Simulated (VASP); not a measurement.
Write the native input for VASP 6.6.1 that does the following.

```
Task                   : single point
Functional             : PBE
Dispersion             : D3(BJ)
Potentials or basis    : VASP PAW PBE potentials, release 64 (In_d, Ag, Te)
Cutoff                 : 520 eV
k mesh                 : 12 × 12 × 12
Occupations            : gaussian, width 0.1 eV
Spin                   : no spin polarisation
Dipole correction      : no
Further INCAR settings : ALGO = Fast; EDIFF = 1e-06; NBANDS = 26
```

The structure of InAgTe2 lies in POSCAR:

```
InAgTe2
1.0
    2.1092823966      1.2177947594      6.8429322043
   -2.1092823966      1.2177947594      6.8429322043
    0.0000000000     -2.4355895189      6.8429322043
In Ag Te
1 1 2
Direct
    0.5000000000      0.5000000000      0.5000000000
    0.0000000000      0.0000000000      0.0000000000
    0.2534982875      0.2534982875      0.2534982875
    0.7465017125      0.7465017125      0.7465017125
```

The input as run:

INCAR

```
  PREC = Accurate
  ENCUT = 520
  EDIFF = 1E-6
  ISMEAR = 0
  SIGMA = 0.1
  LREAL = F
  LASPH = T
  NELM = 100
  ALGO = Fast
  ISIF = 2
  LWAVE = F
  LCHARG = F
  GGA = PE
  IVDW = 12
  NBANDS = 26
```

KPOINTS

```
regular mesh
0
Gamma
  12 12 12
```

Potentials or basis: VASP PAW PBE potentials, release 64 (In_d, Ag, Te).

Run with:

```bash
$ cat potpaw_PBE.64/In_d/POTCAR potpaw_PBE.64/Ag/POTCAR potpaw_PBE.64/Te/POTCAR > POTCAR
$ mpirun -np 1 vasp_std > vasp.out
```

It gave:

```
Pressure                   : 0.0 GPa
Largest force              : 0.004 eV/Å
Band gap on the k mesh     : zero (bands 18 and 19 overlap by 0.66 eV)
Dispersion energy per atom : -0.455 eV
```

Caveat: spin-orbit coupling is left out, which moves the levels of the heavy elements.

Run time: 14 min on 1 thread of Intel(R) Xeon(R) 6975P-C (Granite Rapids) (shared host), peak memory 0.78 GiB.
